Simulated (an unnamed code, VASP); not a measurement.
## Te: VASP beside the unnamed code

```
Te
1.0
     5.73181    0.00000    0.00000
    -2.86591    4.96389    0.00000
     0.00000    0.00000    3.37021
Te
3
Direct
  0.00000 0.00000 0.00000
  0.33333 0.66667 0.50000
  0.66667 0.33333 0.50000
```

Alike in both runs: task single point; functional revPBE; k mesh 8 × 8 × 11; occupations fermi-dirac, width 0.1 eV; no spin polarisation.

|  | VASP | unnamed code |
| --- | --- | --- |
| version | VASP 6.6.1 | unnamed code |
| potentials or method | VASP PAW PBE potentials, release 64 (Te) | plane waves (420 eV) with PAW, scalar-relativistic |
| plane-wave cutoff (eV) | 500 | 420 |
| valence electrons in the cell | 18 | 48 |

|  | VASP | unnamed code | unnamed code less VASP |
| --- | --- | --- | --- |
| pressure (GPa) | -3.3 | -3.2 | +0.07 |
| traceless stress, the component that is largest in VASP (GPa) | -1.20 | -1.19 | +0.003 |

VASP's potentials were made for PBE, not for revPBE. VASP's potentials hold 18 valence electrons a cell and the unnamed code's 48, so a difference there can come from the potentials and not from the codes.

Spin-orbit coupling is off throughout.

Time and hardware:

- unnamed code: 3.9 s of wall time on 2 threads of an Intel Xeon Platinum 8488C (Sapphire Rapids).

Each run was timed once on a shared host, so it is rough. A run may also have computed things that aren't shown. The unnamed code was a development build. These times show the scale of the cost.
